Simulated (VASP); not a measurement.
Here is a VASP 6.6.1 calculation.

The input INCAR:

```
  ALGO = Normal
  EDIFF = 1E-6
  ENCUT = 600
  GGA_COMPAT = F
  ISIF = 2
  ISMEAR = 0
  LASPH = T
  LCHARG = T
  LELF = T
  LREAL = F
  LVHAR = T
  LWAVE = F
  NBANDS = 28
  NELM = 120
  PREC = Accurate
  SIGMA = 0.02
```

Contents of KPOINTS:

```
k-points
0
Gamma
  8 8 8
```

Contents of POSCAR:

```
SrTiO3
1.0
    3.8547971428      0.0000000000      0.0000000000
    0.0000000000      3.8547971428      0.0000000000
    0.0000000000      0.0000000000      3.8547971428
Sr O Ti
1 3 1
Direct
    0.0000000000      0.0000000000      0.0000000000
    0.5000000000      0.5000000000      0.0000000000
    0.0000000000      0.5000000000      0.5000000000
    0.5000000000      0.0000000000      0.5000000000
    0.5000000000      0.5000000000      0.5000000000
```

Potentials or basis: VASP PAW LDA potentials, release 64 (Sr_sv, O, Ti_sv).

The run is started by

```bash
$ cat potpaw_LDA.64/Sr_sv/POTCAR potpaw_LDA.64/O/POTCAR potpaw_LDA.64/Ti_sv/POTCAR > POTCAR
$ mpirun -np 1 vasp_std > vasp.out
```

Question: What does it give for the band gap on the k mesh?

Answer: 1.82 eV (least direct gap 2.15 eV).

Question: Estimate the pressure.

Answer: 0.8 GPa.

A k mesh can miss the band edges.

Run time: the LDA single point behind this (5 atoms in its input) took 44 s on one MPI rank of Intel Xeon 8481C. The host was shared with other jobs, which can slow a run.
